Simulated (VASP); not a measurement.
A run of VASP 6.6.1:

INCAR

```
PREC = Accurate
ENCUT = 600
EDIFF = 1E-6
ISMEAR = 0
SIGMA = 0.1
LREAL = F
LASPH = T
NELM = 60
ALGO = Normal
ISIF = 3
LWAVE = F
LCHARG = F
GGA = PE
IBRION = 2
NSW = 100
EDIFFG = -0.01
```

Contents of KPOINTS:

```
regular mesh
0
Gamma
  14 14 14
```

File POSCAR:

```
LaH
1.0
    0.0000000000      2.6358098879      2.6358098879
    2.6358098879      0.0000000000      2.6358098879
    2.6358098879      2.6358098879      0.0000000000
La H
1 1
Direct
    0.0000000000      0.0000000000      0.0000000000
    0.5000000000      0.5000000000      0.5000000000
```

Potentials or basis: VASP PAW PBE potentials, release 64 (La, H).

Launch:

```bash
$ cat potpaw_PBE.64/La/POTCAR potpaw_PBE.64/H/POTCAR > POTCAR
$ mpirun -np 1 vasp_std > vasp.out
```

Hardware: 1 thread of Intel(R) Xeon(R) 6975P-C (Granite Rapids), with other jobs on the host.

Problem. How long does it take, and how much memory?

Solution. Wall time 46 s on 1 thread of Intel(R) Xeon(R) 6975P-C (Granite Rapids), with other jobs on the host, peak memory 0.23 GiB. Counts: scf iterations 19, k points 104, ion steps 2.
